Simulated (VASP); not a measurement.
# TaS2 (m.a) in VASP: single point with PBEsol+D3(BJ)

Aim: the single point of TaS2 (m.a) with PBEsol+D3(BJ).

Program: VASP 6.6.1. These are calculated values, not measurements. Logs are shortened: lines on timing, memory, paths and dates and some standing lists are left out, and cuts for length are marked.

## (1) The cell of the first run

The cell holds a slab with vacuum, 3 atoms: a = 3.228 Å, b = 3.228 Å, c = 24.520 Å, α = 90.00°, β = 90.00°, γ = 120.00°.

## (2) Single point, PBEsol+D3(BJ)

Input file INCAR:

```
PREC = Accurate
ENCUT = 400
EDIFF = 1E-6
ISMEAR = 0
SIGMA = 0.04
LREAL = False
LASPH = True
NELM = 120
ALGO = Normal
ISIF = 2
LWAVE = False
LCHARG = True
LDIPOL = True
IDIPOL = 3
DIPOL = 0.5 0.5 0.379
GGA = PS
IVDW = 12
LELF = True
LVHAR = True
LVACPOTAV = True
NBANDS = 18
GGA_COMPAT = False
NELMDL = -8
```

Input file KPOINTS:

```
Automatic mesh
0
Gamma
  12 12 1
```

Input file POSCAR:

```
TaS2
1.0
    3.2277828054      0.0000000000      0.0000000000
   -1.6138914027      2.7953419074      0.0000000000
    0.0000000000      0.0000000000     24.5200000000
S Ta
2 1
Direct
    0.6666666667      0.3333333333      0.3141438493
    0.6666666667      0.3333333333      0.4427660008
    0.3333333333      0.6666666667      0.3786425373
```

Potentials or basis: VASP PAW PBE potentials, release 64 (S, Ta_pv).

Command:

```bash
$ cat potpaw_PBE.64/S/POTCAR potpaw_PBE.64/Ta_pv/POTCAR > POTCAR
$ mpirun -np 1 vasp_std > vasp.out
```

OUTCAR:

```text
PREC = Accurate
   ENCUT = 400
   EDIFF = 1E-6
   ISMEAR = 0
   LREAL = False
   LASPH = True
   NELM = 120
   ISIF = 2
   GGA = PS
   IVDW = 12
   NELMDL = -8
 IVDW          = 12

 ion  position               nearest neighbor table
   1  0.667  0.333  0.314-   3 2.44   3 2.44   3 2.44
   2  0.667  0.333  0.443-   3 2.44   3 2.44   3 2.44
   3  0.333  0.667  0.379-   2 2.44   2 2.44   2 2.44   1 2.44   1 2.44   1 2.44

  LATTYP: Found a hexagonal cell.
 ALAT       =     3.2277828054
 C/A-ratio  =     7.5965458267

  Lattice vectors:

 A1 = (   3.2277828054,   0.0000000000,   0.0000000000)
 A2 = (  -1.6138914027,   2.7953419074,   0.0000000000)
 A3 = (   0.0000000000,   0.0000000000,  24.5200000000)

Analysis of symmetry for initial positions (statically):
=====================================================================
 Subroutine PRICEL returns:
 Original cell was already a primitive cell.

 Routine SETGRP: Setting up the symmetry group for a
 hexagonal supercell.

 Subroutine GETGRP returns: Found  6 space group operations
 (whereof  6 operations were pure point group operations)
 out of a pool of 24 trial point group operations.

The static configuration has the point symmetry C_3v.

Analysis of symmetry for dynamics (positions and initial velocities):
=====================================================================
 Subroutine PRICEL returns:
 Original cell was already a primitive cell.

 Routine SETGRP: Setting up the symmetry group for a
 hexagonal supercell.

 Subroutine GETGRP returns: Found  6 space group operations
 (whereof  6 operations were pure point group operations)
 out of a pool of 24 trial point group operations.

The dynamic configuration has the point symmetry C_3v.

 Subroutine INISYM returns: Found  6 space group operations
 (whereof  6 operations are pure point group operations),
 and found     1 'primitive' translations

----------------------------------------------------------------------------------------

                                     Primitive cell

  volume of cell :     221.2380

  direct lattice vectors                    reciprocal lattice vectors
     3.227782805  0.000000000  0.000000000     0.309810189  0.178868996  0.000000000
    -1.613891403  2.795341907  0.000000000     0.000000000  0.357737992  0.000000000
     0.000000000  0.000000000 24.520000000     0.000000000  0.000000000  0.040783034

  length of vectors
     3.227782805  3.227782805 24.520000000     0.357737992  0.357737992  0.040783034

  position of ions in fractional coordinates (direct lattice)
     0.666666667  0.333333333  0.314143849
     0.666666667  0.333333333  0.442766001
     0.333333333  0.666666667  0.378642537

  ion indices of the primitive-cell ions
   primitive index   ion index
                 1           1
                 2           2
                 3           3

----------------------------------------------------------------------------------------

 KPOINTS: Automatic mesh

Automatic generation of k-mesh.
 Grid dimensions read from file:
 generate k-points for:   12   12    1

 Generating k-lattice:

  Cartesian coordinates                     Fractional coordinates (reciprocal lattice)
     0.025817516  0.014905750  0.000000000     0.083333333  0.000000000  0.000000000
     0.000000000  0.029811499  0.000000000     0.000000000  0.083333333  0.000000000
     0.000000000  0.000000000  0.040783034     0.000000000  0.000000000  1.000000000

  Length of vectors
     0.029811499  0.029811499  0.040783034

  Shift w.r.t. Gamma in fractional coordinates (k-lattice)
     0.000000000  0.000000000  0.000000000

 Subroutine IBZKPT returns following result:
 ===========================================

 Found     19 irreducible k-points:

 Following reciprocal coordinates:
            Coordinates               Weight
  0.000000  0.000000  0.000000      1.000000
  0.083333 -0.000000  0.000000      6.000000
  0.166667  0.000000  0.000000      6.000000
  0.250000 -0.000000  0.000000      6.000000
  0.333333 -0.000000  0.000000      6.000000
  0.416667 -0.000000  0.000000      6.000000
[... 11 lines left out ...]
  0.333333  0.250000  0.000000     12.000000
  0.333333  0.333333  0.000000      2.000000
   k-points           NKPTS =     19   k-points in BZ     NKDIM =     19   number of bands    NBANDS=     18
   number of dos      NEDOS =    301   number of ions     NIONS =      3
   total plane-waves  NPLWV =  92160
   dimension x,y,z NGX =    24 NGY =   24 NGZ =  160
   dimension x,y,z NGXF=    48 NGYF=   48 NGZF=  320
   ions per type =               2   1
   NGX,Y,Z   is equivalent  to a cutoff of  12.36, 12.36, 10.85 a.u.
   NGXF,Y,Z  is equivalent  to a cutoff of  24.72, 24.72, 21.70 a.u.
 SYSTEM =  unknown system
   PREC   = accura    normal or accurate (medium, high low for compatibility)
   ISTART =      0    job   : 0-new  1-cont  2-samecut
   ICHARG =      2    charge: 1-file 2-atom 10-const
   ISPIN  =      1    spin polarized calculation?
   LNONCOLLINEAR =      F non collinear calculations
   LSORBIT =      F    spin-orbit coupling
   LASPH  =      T    aspherical Exc in radial PAW
   ENCUT  =  400.0 eV  29.40 Ry    5.42 a.u.   5.26  5.26 39.99*2*pi/ulx,y,z
   NELM   =    120;   NELMIN=  2; NELMDL= -8     # of ELM steps
   EDIFF  = 0.1E-05   stopping-criterion for ELM
   LREAL  =      F    real-space projection
   EDIFFG = 0.1E-04   stopping-criterion for IOM
   NSW    =      0    number of steps for IOM
   IBRION =     -1    ionic relax: 0-MD 1-quasi-New 2-CG
   NFREE  =      0    steps in history (QN), initial steepest desc. (CG)
   ISIF   =      2    stress and relaxation
   ISYM   =      2    0-nonsym 1-usesym 2-fastsym
   POTIM  = 0.5000    time-step for ionic-motion
   TEBEG  =    0.0;   TEEND  =   0.0 temperature during run
   PSTRESS=    0.0 pullay stress
   NELECT =      23.0000    total number of electrons
   NUPDOWN=      -1.0000    fix difference up-down
   EMIN   =  10.00;   EMAX   =-10.00  energy-range for DOS
   EFERMI =   0.00;   METHOD = LEGACY
   ISMEAR =     0;   SIGMA  =   0.04  broadening in eV -4-tet -1-fermi 0-gaus
   EFERMI_NEDOS =   21; number of points for ismear=-14 and -15
   IALGO  =     38    algorithm
   IMIX   =      4    mixing-type and parameters
     AMIX     =   0.40;   BMIX     =  1.00
     AMIX_MAG =   1.60;   BMIX_MAG =  1.00
  volume/ion in A,a.u.               =      73.75       497.66
  Fermi-wavevector in a.u.,A,eV,Ry     =   0.769776  1.454665  8.062196  0.592555
  Thomas-Fermi vector in A             =   1.870837
   LORBIT       =      0    0 simple, 1 ext, 2 COOP (PROOUT), +10 PAW based schemes
   GGA     = PS    functional components
   LHFCALC =     F    Hartree Fock is set to
   AEXX    =    0.0000 exact exchange contribution
   IVDW    =    12    specifies the selected vdW correction
   LEPSILON=     F    determine dielectric tensor
   LRPA    =     F    only Hartree local field effects (RPA)
 non-spin polarized calculation
 Gauss-broadening in eV      SIGMA  =   0.04
  energy-cutoff  :      400.00
  volume of cell :      221.24
 maximum number of plane-waves:      4042
 NGX is ok and might be reduce to    24
   NGX = 11   NGY = 11   NGZ = 79

 dipolmoment           0.000000      0.000000      0.000102 electrons x Angstroem

 number of electron      23.0000004 magnetization

 dipolmoment           0.000000      0.000000     -0.001108 electrons x Angstroem

 Free energy of the ion-electron system (eV)
  ---------------------------------------------------
  ext. energy  EPLUGINS =         0.00000000
  ---------------------------------------------------
  free energy    TOTEN  =       -24.54922603 eV

  energy without entropy =      -24.54716995  energy(sigma->0) =      -24.54819799

 E-fermi :  -3.2076     XC(G=0):  -3.0981

 val. band max:       -3.2362320667   @ k =   0.1667   0.1667   0.0000
 cond. band min:      -3.0681078778   @ k =   0.3333   0.1667   0.0000
 fundamental gap:      0.1681241890
 Fermi energy:        -3.2076251806

 k-point     1 :       0.0000    0.0000    0.0000
  band No.  band energies     occupation
      1     -37.4223      2.00000
      2     -37.2267      2.00000
      3     -37.2267      2.00000
      4     -17.4110      2.00000
      5     -15.7788      2.00000
      6      -9.0349      2.00000
[... 10 lines left out ...]
     17       1.9590      0.00000
     18       2.4894      0.00000

 k-point     2 :       0.0833   -0.0000    0.0000
  band No.  band energies     occupation
      1     -37.4167      2.00000
      2     -37.2561      2.00000
      3     -37.2333      2.00000
      4     -17.2978      2.00000
      5     -15.7429      2.00000
      6      -8.8986      2.00000
[... 10 lines left out ...]
     17       2.3628      0.00000
     18       2.6271      0.00000

 k-point     3 :       0.1667    0.0000    0.0000
  band No.  band energies     occupation
      1     -37.4014      2.00000
      2     -37.3355      2.00000
      3     -37.2514      2.00000
      4     -16.9768      2.00000
      5     -15.6413      2.00000
      6      -8.5296      2.00000
[... 10 lines left out ...]
     17       2.9181      0.00000
     18       3.0204      0.00000

 k-point     4 :       0.2500   -0.0000    0.0000
  band No.  band energies     occupation
      1     -37.4421      2.00000
      2     -37.3803      2.00000
      3     -37.2760      2.00000
      4     -16.5045      2.00000
      5     -15.4927      2.00000
      6      -8.1443      2.00000
[... 270 lines left out ...]
      4     -15.3866      2.00000
      5     -15.1247      2.00000
      6      -8.3500      2.00000
[... 10 lines left out ...]
     17       4.1968      0.00000
     18       5.1617      0.00000

 k-point    18 :       0.3333    0.2500    0.0000
  band No.  band energies     occupation
      1     -37.5767      2.00000
      2     -37.4478      2.00000
      3     -37.3303      2.00000
      4     -15.1481      2.00000
      5     -15.0393      2.00000
      6      -8.3183      2.00000
[... 10 lines left out ...]
     17       3.7277      0.00000
     18       5.0333      0.00000

 k-point    19 :       0.3333    0.3333    0.0000
  band No.  band energies     occupation
      1     -37.5445      2.00000
      2     -37.4977      2.00000
      3     -37.3274      2.00000
      4     -15.0630      2.00000
      5     -15.0009      2.00000
      6      -8.3797      2.00000
[... 10 lines left out ...]
     17       3.9905      0.00000
     18       4.4592      0.00000

------------------------ aborting loop because EDIFF is reached ----------------------------------------

 Edisp (eV)   -0.73664

 E8    (eV) :    -0.5015

  FORCE on cell =-STRESS in cart. coord.  units (eV):
  Direction    XX          YY          ZZ          XY          YZ          ZX
  --------------------------------------------------------------------------------------
  -------------------------------------------------------------------------------------
  Total       1.48247     1.48247     0.08108     0.00000     0.00000     0.00000
  in kB      10.73583    10.73583     0.58720     0.00000     0.00000     0.00000
  external pressure =        7.35 kB  Pullay stress =        0.00 kB

 VOLUME and BASIS-vectors are now :
 -----------------------------------------------------------------------------
  energy-cutoff  :      400.00
  volume of cell :      221.24
      direct lattice vectors                 reciprocal lattice vectors
     3.227782805  0.000000000  0.000000000     0.309810189  0.178868996  0.000000000
    -1.613891403  2.795341907  0.000000000     0.000000000  0.357737992  0.000000000
     0.000000000  0.000000000 24.520000000     0.000000000  0.000000000  0.040783034

 POSITION                                       TOTAL-FORCE (eV/Angst)
 -----------------------------------------------------------------------------------
      1.61389      0.93178      7.70281        -0.000000     -0.000000      0.025369
      1.61389      0.93178     10.85662         0.000000     -0.000000      0.094199
     -0.00000      1.86356      9.28432        -0.000000      0.000000     -0.119568
 -----------------------------------------------------------------------------------
    total drift:                               -0.000000      0.000000      0.000029

  FREE ENERGIE OF THE ION-ELECTRON SYSTEM (eV)
  ---------------------------------------------------
  free  energy   TOTEN  =       -25.2858685348 eV

  energy  without entropy=      -25.2838124567  energy(sigma->0) =      -25.28484050

 vacuum level on the upper side and lower side of the slab         2.710         2.732
```

Wall time 3.3 min (1 thread of Intel Xeon 8259CL, shared host); peak memory 0.29 GiB.

What came out:

```yaml
Free_energy: -25.2859 eV
Largest_force: 0.120 eV/Å
Dispersion_energy_per_atom: -0.246 eV
```

Forces on the atoms (eV/Å):
```
S    0.000  0.000  0.025
S    0.000  0.000  0.094
Ta   0.000  0.000 -0.120
```

Levels at points of the mesh, in eV from the Fermi level:
| k point | band 8 | band 9 | band 10 | band 11 | band 12 | band 13 | band 14 | band 15 |
| --- | --- | --- | --- | --- | --- | --- | --- | --- |
| (0.00, 0.00, 0.00) | -2.19 | -1.70 | -0.97 | -0.97 | 0.86 | 3.62 | 3.62 | 3.66 |
| (0.50, 0.00, 0.00) | -3.86 | -2.78 | -1.66 | -0.91 | -0.26 | 4.20 | 4.48 | 4.67 |

Caveat: the PAW data sets were made with another functional, which shifts forces and pressure a little; spin-orbit coupling is left out, which moves the levels of the heavy elements.
